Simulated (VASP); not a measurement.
Input of a VASP 6.6.1 run:

INCAR

```
ALGO = Normal
EDIFF = 1E-7
EDIFFG = -0.01
ENCUT = 600
GGA = PE
IBRION = 2
ISIF = 3
ISMEAR = 0
LASPH = T
LCHARG = F
LREAL = F
LWAVE = F
NELM = 100
NSW = 100
PREC = Accurate
SIGMA = 0.1
```

Contents of KPOINTS:

```
k-points
0
Gamma
  16 16 16
```

Contents of POSCAR:

```
CdI
1.0
    0.0000000000      3.2299009903      3.2299009903
    3.2299009903      0.0000000000      3.2299009903
    3.2299009903      3.2299009903      0.0000000000
Cd I
1 1
Direct
    0.0000000000      0.0000000000      0.0000000000
    0.5000000000      0.5000000000      0.5000000000
```

Potentials or basis: VASP PAW PBE potentials, release 64 (Cd, I).

The run is started by

```sh
$ cat potpaw_PBE.64/Cd/POTCAR potpaw_PBE.64/I/POTCAR > POTCAR
$ mpirun -np 1 vasp_std > vasp.out
```

Q: Predict the band gap on the k mesh.

A: Zero (an odd number of electrons rules out a gap without spin polarisation).

Q: What does it give for the relaxed cell?

A: a = 4.636 Å, b = 4.636 Å, c = 4.636 Å, α = 60.00°, β = 60.00°, γ = 60.00°.

Q: Predict the space group after relaxing (to 0.1 Å).

A: Fm-3m (No. 225).

Final structure:
```
Cd I
1.0
     0.00000    3.27816    3.27816
     3.27816    0.00000    3.27816
     3.27816    3.27816    0.00000
Cd I
1 1
Direct
  0.00000 0.00000 0.00000
  0.50000 0.50000 0.50000
```

Caveat: spin-orbit coupling is left out, which moves the levels of the heavy elements; an odd number of electrons without spin polarisation forces a metal; a magnetic or distorted state may lie lower.

Run time: the PBE cell relaxation behind this (2 atoms in its input) took 2.1 min of wall time on one MPI rank of Intel Xeon 6975P-C (Granite Rapids). The host was shared with other jobs.
